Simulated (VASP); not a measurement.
Set up this calculation in VASP 6.6.1, as the native input.

```yaml
Task: single point
Functional: PBE
Dispersion: D3(BJ)
Potentials_or_basis: VASP PAW PBE potentials, release 64 (S, W_sv)
Cutoff: 520 eV
k_mesh: 9 × 9 × 1
Occupations: gaussian, width 0.05 eV
Spin: no spin polarisation
Dipole_correction: yes
Further_INCAR_settings: ALGO = Normal; EDIFF = 1e-06; NBANDS = 35
```

The structure of WS2 lies in POSCAR:

```
WS2
1.0
    3.1595457183      0.0000000000      0.0000000000
   -1.5797728592      2.7362468565      0.0000000000
    0.0000000000      0.0000000000     23.8042573426
S W
4 2
Direct
    0.3333333333      0.6666666667      0.1890418145
    0.3333333333      0.6666666667      0.3213323611
    0.3333333333      1.1666666666      0.4498264163
    0.3333333333      1.1666666666      0.5821139663
    0.6666666667      0.3333333334      0.2552498840
    0.0000000000      1.5000000000      0.5159075612
```

This cell differs from its parent crystal: layers slid over each other, then relaxed in part.

One way to write it, as run:

INCAR

```
SYSTEM = WS2
PREC = Accurate
ENCUT = 520
EDIFF = 1E-6
ISMEAR = 0
SIGMA = 0.05
LREAL = .False.
LASPH = .True.
NELM = 60
ALGO = Normal
ISIF = 2
LWAVE = .False.
LCHARG = .False.
LDIPOL = .True.
IDIPOL = 3
DIPOL = 0.5 0.5 0.386
GGA = PE
IVDW = 12
NBANDS = 35
```

KPOINTS

```
regular mesh
0
Gamma
  9 9 1
  0 0 0
```

Potentials or basis: VASP PAW PBE potentials, release 64 (S, W_sv).

Run with:

```sh
$ cat potpaw_PBE.64/S/POTCAR potpaw_PBE.64/W_sv/POTCAR > POTCAR
$ mpirun -np 1 vasp_std > vasp.out
```

Results of the run:

* Largest force: 0.017 eV/Å
* Band gap on the k mesh: 1.52 eV (least direct gap 1.89 eV)
* Dispersion energy per atom: -0.365 eV

Caveat: the cell differs from its parent crystal (layers slid over each other, then relaxed in part); spin-orbit coupling is left out, which moves the levels of the heavy elements.

It took 3.4 min on 1 thread of AMD EPYC 7R13 Processor (Zen 3), on a shared host, peak memory 0.36 GiB.
